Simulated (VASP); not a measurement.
Input of a VASP 6.6.1 run:

File INCAR:

```
SYSTEM = FePb
PREC     = Accurate       ! precision mode
ENCUT    = 520            ! plane-wave cutoff, eV
EDIFF    = 1E-7           ! SCF threshold, eV
ISMEAR   = -1             ! smearing method
SIGMA    = 0.1            ! smearing width, eV
LREAL    = .FALSE.        ! projectors in reciprocal space
LASPH    = .TRUE.         ! aspherical terms in the spheres
NELM     = 150            ! most SCF steps
ALGO     = Normal         ! electronic algorithm
ISIF     = 2              ! what is computed and relaxed
LWAVE    = .FALSE.        ! write WAVECAR
LCHARG   = .FALSE.        ! write CHGCAR
MAGMOM   = 0 0 3 0 0 0    ! initial moments
LORBIT   = 11             ! projections on sites
LSORBIT  = .TRUE.         ! spin-orbit coupling
GGA_COMPAT= .FALSE.      
LORBMOM  = .TRUE.       
LMAXMIX  = 4              ! l up to which the mixer works
GGA      = PE             ! functional
NBANDS   = 34             ! bands
```

Contents of KPOINTS:

```
Automatic mesh
0
G
  8 8 6
  0 0 0
```

File POSCAR:

```
FePb
1.0
    3.2000000000      0.0000000000      0.0000000000
    0.0000000000      3.2000000000      0.0000000000
    0.0000000000      0.0000000000      4.1000000000
Fe Pb
1 1
Direct
    0.0000000000      0.0000000000      0.0000000000
    0.5000000000      0.5000000000      0.5000000000
```

Potentials or basis: VASP PAW PBE potentials, release 64 (Fe, Pb_d).

Run with:

```bash
$ cat potpaw_PBE.64/Fe/POTCAR potpaw_PBE.64/Pb_d/POTCAR > POTCAR
$ mpirun -np 1 vasp_ncl > vasp.out
```

Task: Estimate the pressure.

Result: -2.5 GPa.

Task: Predict the net moment.

Result: 2.82 μB per cell.

Stress tensor (GPa, compression positive):
```
-1.58  0.00  0.00
 0.00 -1.58  0.00
 0.00  0.00 -4.29
```

The PBE single point with spin-orbit coupling behind this (2 atoms in its input) needed 14 min on one MPI rank of Intel Xeon 8481C. The host was shared with other jobs.
